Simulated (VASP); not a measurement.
A run of VASP 6.6.1 is set up as follows.

INCAR

```
SYSTEM = Al20O
PREC = Accurate ; ENCUT = 520
EDIFF = 1E-6 ; ISMEAR = 0
SIGMA = 0.1 ; LREAL = Auto
LASPH = .TRUE. ; NELM = 80
ALGO = Normal ; ISIF = 2
LWAVE = .FALSE. ; LCHARG = .FALSE.
NBANDS = 49
```

File KPOINTS:

```
Automatic mesh
0
G
  3 4 1
  0 0 0
```

The input POSCAR:

```
Al20O
1.0
    8.1000000000      0.0000000000      0.0000000000
    0.0000000000      5.7275650000      0.0000000000
    0.0000000000      0.0000000000     16.7275650000
Al O
20 1
Direct
    0.0000000000      0.0000000000      0.0597816239
    0.5000000000      0.0000000000      0.0597816239
    0.0000000000      0.5000000873      0.0597816239
    0.5000000000      0.5000000873      0.0597816239
    0.2500000000      0.2499999564      0.1453823076
    0.7500000000      0.2499999564      0.1453823076
    0.2500000000      0.7500000436      0.1453823076
    0.7500000000      0.7500000436      0.1453823076
    0.0017514815     -0.0083707474      0.2237086510
    0.5003629630      0.0056467277      0.2265113900
    0.0015295062      0.4928167555      0.2253578450
    0.5028300000      0.5030626453      0.2229118225
    0.2589919753      0.2551590423      0.3114092816
    0.7526240741      0.2498463134      0.3110091038
    0.2538303704      0.7404914654      0.3079991619
    0.7447022222      0.7511890306      0.3057822223
   -0.0120700000     -0.0172829117      0.3864276121
    0.5059974074      0.0009335555      0.3878661359
   -0.0036041975      0.4969658136      0.3868290454
    0.5092349383      0.5039293312      0.3851986825
    0.1454122222      1.1954615967      0.4015320221
```

Potentials or basis: VASP PAW LDA potentials, release 64 (Al, O).

Launch:

```console
$ cat potpaw_LDA.64/Al/POTCAR potpaw_LDA.64/O/POTCAR > POTCAR
$ mpirun -np 1 vasp_std > vasp.out
```

(1) What does it give for the band gap on the k mesh?

(2) Estimate the largest force.

Answers

(1) zero (bands 33 and 34 overlap by 0.30 eV).

(2) 1.498 eV/Å.

Caveat: there is no dipole correction, which matters where the two faces differ.

The LDA single point behind this (21 atoms in its input) took 6.6 min of wall time on one MPI rank of Intel Xeon 6975P-C (Granite Rapids). The host was shared with other jobs, which can slow a run.
